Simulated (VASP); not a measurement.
Wanted: the native input for a VASP 6.6.1 run.

```
Task                   : single point
Functional             : PBE
Potentials or basis    : VASP PAW PBE potentials, release 64 (Rh_pv)
Cutoff                 : 500 eV
k mesh                 : 20 × 20 × 20
Occupations            : gaussian, width 0.3 eV
Spin                   : no spin polarisation
Dipole correction      : no
Further INCAR settings : ALGO = Normal; EDIFF = 1e-06; NBANDS = 14
```

The structure of Rh lies in POSCAR:

```
Rh
1.0
    0.0000000000      1.9164102475      1.9164102475
    1.9164102475      0.0000000000      1.9164102475
    1.9164102475      1.9164102475      0.0000000000
Rh
1
Direct
    0.0000000000      0.0000000000      0.0000000000
```

The input as run:

INCAR

```
PREC = Accurate ; ENCUT = 500
EDIFF = 1E-6 ; ISMEAR = 0
SIGMA = 0.3 ; LREAL = F
LASPH = T ; NELM = 120
ALGO = Normal ; ISIF = 2
LWAVE = F ; LCHARG = T
GGA = PE ; LELF = T
LVHAR = T ; NBANDS = 14
GGA_COMPAT = F
```

KPOINTS

```
regular mesh
0
Gamma
  20 20 20
```

Potentials or basis: VASP PAW PBE potentials, release 64 (Rh_pv).

Command:

```bash
$ cat potpaw_PBE.64/Rh_pv/POTCAR > POTCAR
$ mpirun -np 1 vasp_std > vasp.out
```

Results of the run:

| Item | Value |
| --- | --- |
| Pressure | 0.1 GPa |
| Band gap on the k mesh | zero (an odd number of electrons rules out a gap without spin polarisation) |

Caveat: so wide a smearing shifts energies and pressures.

Wall time 26 s on 1 thread of Intel Xeon 8481C, on a shared host, peak memory 0.16 GiB.
